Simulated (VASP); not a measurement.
The system is TiSeS, a slab with vacuum.

```
Ti S Se
1.0
     3.42235    0.00000    0.00000
    -1.71117    2.96384    0.00000
     0.00000    0.00000   30.78627
Ti S Se
1 1 1
Direct
  0.33333 0.66667 0.29517
  0.66667 0.33333 0.34107
  0.66667 0.33333 0.24077
```

Base run:

* Program: VASP 6.6.1
* Functional: PBE
* Potentials or basis: VASP PAW PBE potentials, release 64 (Ti_sv, S, Se)
* Cutoff: 400 eV
* k mesh: 12 × 12 × 1
* Occupations: gaussian, width 0.01 eV
* Spin: no spin polarisation

Its results: band gap on the k mesh 0.64 eV (least direct gap 1.02 eV); largest force 0.315 eV/Å.

The run is repeated on the same cell with these changes: functional from PBE to r2SCAN; cutoff from 400 eV to 440 eV; further incar settings from ALGO = Normal; EDIFF = 1e-06; NBANDS = 19; NELMDL = -8 to ALGO = Normal; EDIFF = 1e-06; NBANDS = 19. What comes out?

Band gap on the k mesh 0.94 eV (least direct gap 1.32 eV); largest force 0.035 eV/Å.

Caveats: the PAW data sets were made with another functional, which shifts forces and pressure a little (at least some runs).

A k mesh can miss the band edges.

Wall time of the runs with 3 atoms in the input: PBE single point, 5.2 min; r2SCAN single point, 11 min. They ran on one MPI rank of Intel Xeon 8481C. Launch command: `mpirun -np 1 vasp_std > vasp.out`. The times give a sense of scale, and aren't a controlled comparison. The hosts were shared, so the times are rough.
